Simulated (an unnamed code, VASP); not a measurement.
## Two plane-wave programs on AlN

```
Al N
1.0
    -1.63784    2.83682    0.00000
     0.00000    0.00000    4.10063
     4.91352    2.83682    0.00000
Al N
4 4
Direct
  0.52264 0.75000 0.27516
  0.00000 0.75000 0.66667
  0.00000 0.25000 0.33333
  0.50000 0.25000 0.83333
  0.50000 0.25000 0.16667
  0.00000 0.25000 0.66667
  0.00000 0.75000 0.33333
  0.50000 0.75000 0.83333
```

Alike in both runs: task single point; functional LDA; k mesh 8 × 6 × 4; occupations gaussian, width 0.05 eV; no spin polarisation.

|  | VASP | unnamed code |
| --- | --- | --- |
| version | VASP 6.6.1 | unnamed code |
| potentials or method | VASP PAW LDA potentials, release 64 (Al, N), cutoff 520 eV | scalar-relativistic, plane waves, PAW |
| valence electrons in the cell | 32 | 32 |

```csv
,VASP,unnamed code,unnamed code less VASP
gap on the k mesh at the Fermi level (eV),2.34,2.36,+0.018
least direct gap on the mesh (eV),2.39,2.39,-0.002
pressure (GPa),10.9,10.0,-0.92
"traceless stress, the component that is largest in VASP (GPa)",16.77,16.20,-0.563
rms of the force components (eV/Å),2.159,2.130,-0.0286
```

LDA's correlation is that of Perdew and Zunger in VASP and of Perdew and Wang (1992) in the unnamed code. Atom by atom the forces differ by 0.035 eV/Å (rms over components).

Time and hardware:

- unnamed code: 11 s of wall time on 2 threads of an Arm Neoverse N1, started by `dft run input.yaml --threads 2 --pin off --max-ram 4096MiB --backend cpu --events-out ev --progress --plain --runs-dir out`.

Each time is that of a single run on a shared host, so it is rough. A time includes anything else that the run computed. The unnamed code was a development build. These times show the scale of the cost.
